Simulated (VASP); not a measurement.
Si16O (a cell with a defect), 17 atoms in the cell. The cell holds a defect, 17 atoms: a = 7.679 Å, b = 7.679 Å, c = 7.679 Å, α = 60.00°, β = 60.00°, γ = 60.00°. 

- Program: VASP 6.6.1
- Task: single point
- Functional: PBE
- Potentials or basis: VASP PAW PBE potentials, release 64 (Si, O)
- Cutoff: 520 eV
- k mesh: 2 × 2 × 2
- Occupations: fermi-dirac, width 0.02 eV
- Spin: collinear spin, zero start
- Starting moments: [0.0, 0.0, 0.0, 0.0, 0.0, 0.0, 0.0, 0.0, 0.0, 0.0, 0.0, 0.0, 0.0, 0.0, 0.0, 0.0, 0.0] μB
- Dipole correction: no
- Further INCAR settings: LREAL = Auto; ALGO = Normal; EDIFF = 1e-06; NBANDS = 53

Potentials or basis: VASP PAW PBE potentials, release 64 (Si, O).

Run with:

```console
$ cat potpaw_PBE.64/Si/POTCAR potpaw_PBE.64/O/POTCAR > POTCAR
$ mpirun -np 1 vasp_std > vasp.out
```

Hardware: 1 thread of Intel(R) Xeon(R) Platinum 8559C (Emerald Rapids) (shared host).

Question: Estimate the wall time of this run.

Answer: It took 6.6 min on 1 thread of Intel(R) Xeon(R) Platinum 8559C (Emerald Rapids) (shared host), peak memory 0.71 GiB. Counts: scf iterations 16, k points 8.
